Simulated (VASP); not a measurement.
Crystal: Rb2Pt.

```
CELL_PARAMETERS angstrom
5.18722 0.01845 -0.00711
-2.57763 4.40731 0.05987
-0.01625 0.14859 11.95363
ATOMIC_POSITIONS crystal
Rb 0.72456 0.39382 0.37375
Rb 0.69882 0.29570 0.87500
Rb 0.27109 0.64640 0.12732
Rb 0.35962 0.68214 0.61547
Pt 0.95697 0.97262 0.99120
Pt 0.98894 0.00932 0.51725
```

- Program: VASP 6.6.1
- Task: relaxation of cell and atoms
- Functional: PBE
- Potentials or basis: VASP PAW PBE potentials, release 64 (Rb_sv, Pt)
- Cutoff: 600 eV
- k mesh: 3 × 3 × 1
- Occupations: gaussian, width 0.1 eV
- Spin: no spin polarisation

At the start: pressure 0.4 GPa; volume 45.63 Å³/atom.

How do energy, volume and symmetry change on relaxing?

Over 18 steps the energy falls by 50.0 meV/atom and the volume is 49.75 Å³/atom (+9.0 %); space group P1 (No. 1, to 0.1 Å) before, P-1 (No. 2, to 0.1 Å).

Step by step:
| step | energy change (eV) | largest force (eV/Å) | pressure (GPa) | volume (Å³) |
| --- | --- | --- | --- | --- |
| 1 | 0.0000 | 0.6574 | 0.37 | 273.80 |
| 2 | -0.0788 | 0.4557 | 0.09 | 277.99 |
| 3 | -0.1697 | 0.3080 | -0.53 | 290.59 |
| 4 | -0.2252 | 0.2119 | -0.23 | 282.96 |
| 5 | -0.2516 | 0.1307 | 0.26 | 273.01 |
| 6 | -0.2671 | 0.1302 | 0.15 | 275.81 |
| 7 | -0.2734 | 0.1333 | 0.03 | 279.24 |
| 8 | -0.2798 | 0.0926 | 0.00 | 280.77 |
| 9 | -0.2855 | 0.0486 | -0.06 | 284.15 |
| 10 | -0.2888 | 0.0315 | 0.09 | 282.60 |
| 11 | -0.2888 | 0.0339 | 0.11 | 282.39 |
| 12 | -0.2916 | 0.0389 | 0.04 | 285.97 |
| 13 | -0.2920 | 0.0501 | 0.00 | 288.10 |
| 14 | -0.2946 | 0.0463 | -0.02 | 291.03 |
| 15 | -0.2964 | 0.0496 | -0.04 | 295.83 |
| 16 | -0.2981 | 0.0340 | 0.10 | 295.80 |
| 17 | -0.2982 | 0.0339 | 0.09 | 295.80 |
| 18 | -0.2998 | 0.0203 | 0.06 | 298.50 |

Final structure:
```cif
data_structure
_symmetry_space_group_name_H-M 'P 1'
_symmetry_Int_Tables_number 1
_cell_length_a 5.2093
_cell_length_b 5.1603
_cell_length_c 12.7863
_cell_angle_alpha 90.623
_cell_angle_beta 86.431
_cell_angle_gamma 119.498
_cell_volume 298.50
loop_
_atom_site_label
_atom_site_type_symbol
_atom_site_fract_x
_atom_site_fract_y
_atom_site_fract_z
_atom_site_occupancy
Rb1 Rb 0.70029 0.36670 0.39368 1
Rb2 Rb 0.66726 0.31268 0.88781 1
Rb3 Rb 0.30009 0.63184 0.10704 1
Rb4 Rb 0.33215 0.68987 0.61264 1
Pt1 Pt 0.98321 0.96929 0.99693 1
Pt2 Pt 0.01699 0.02962 0.50190 1
```

Caveat: the k points lie up to 0.49 Å⁻¹ apart in the final cell.

Time and hardware: the PBE cell relaxation behind this (6 atoms in its input) took 21 min of wall time on one MPI rank of Intel Xeon 8259CL. Launch command: `mpirun -np 1 vasp_std > vasp.out`. The host was shared with other jobs, which can slow a run.
